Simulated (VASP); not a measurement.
A run of VASP 6.6.1 is set up as follows.

File INCAR:

```
SYSTEM = MoS2
PREC     = Accurate       ! precision mode
ENCUT    = 450            ! plane-wave cutoff, eV
EDIFF    = 1E-7           ! SCF threshold, eV
ISMEAR   = 0              ! smearing method
SIGMA    = 0.05           ! smearing width, eV
LREAL    = .FALSE.        ! projectors in reciprocal space
LASPH    = .TRUE.         ! aspherical terms in the spheres
NELM     = 120            ! most SCF steps
ALGO     = Normal         ! electronic algorithm
ISIF     = 2              ! what is computed and relaxed
LWAVE    = .FALSE.        ! write WAVECAR
LCHARG   = .FALSE.        ! write CHGCAR
LDIPOL   = .TRUE.       
IDIPOL   = 3            
DIPOL    = 0.5 0.5 0.500
GGA      = PE             ! functional
IVDW     = 12             ! dispersion correction
IBRION   = 2              ! ionic algorithm
NSW      = 60             ! ionic steps
EDIFFG   = -0.04          ! ionic threshold
GGA_COMPAT= .FALSE.      
NELMIN   = 4            
NELMDL   = -8
```

File KPOINTS:

```
Automatic mesh
0
G
  9 9 1
  0 0 0
```

The input POSCAR:

```
MoS2
1.0
    3.1536628154      0.0000000000      0.0000000000
   -1.5768314077      2.7311521131      0.0000000000
    0.0000000000      0.0000000000     21.1346344205
Mo S
1 2
Direct
    0.0000000000      0.0000000000      0.5000000036
    0.3333333333      0.6666666667      0.5741587093
    0.3333333333      0.6666666667      0.4258412907
```

Potentials or basis: VASP PAW PBE potentials, release 64 (Mo_sv, S).

Command:

```sh
$ cat potpaw_PBE.64/Mo_sv/POTCAR potpaw_PBE.64/S/POTCAR > POTCAR
$ mpirun -np 1 vasp_std > vasp.out
```

Q: What does it give for the band gap on the k mesh?

A: 1.78 eV.

Q: What does it give for the dispersion energy per atom?

A: -0.319 eV.

Final structure:
```cif
data_structure
_symmetry_space_group_name_H-M 'P 1'
_symmetry_Int_Tables_number 1
_cell_length_a 3.1537
_cell_length_b 3.1537
_cell_length_c 21.1346
_cell_angle_alpha 90.000
_cell_angle_beta 90.000
_cell_angle_gamma 120.000
_cell_volume 182.04
loop_
_atom_site_label
_atom_site_type_symbol
_atom_site_fract_x
_atom_site_fract_y
_atom_site_fract_z
_atom_site_occupancy
Mo1 Mo 0.00000 0.00000 0.50000 1
S1 S 0.33333 0.66667 0.57416 1
S2 S 0.33333 0.66667 0.42584 1
```

Caveat: the relaxation stopped at its first step, so nothing moved.

Cost: the PBE+D3(BJ) relaxation behind this (3 atoms in its input) took 78 s of wall time on one MPI rank of virtual AMD Turin. The host was shared, so the time is rough.
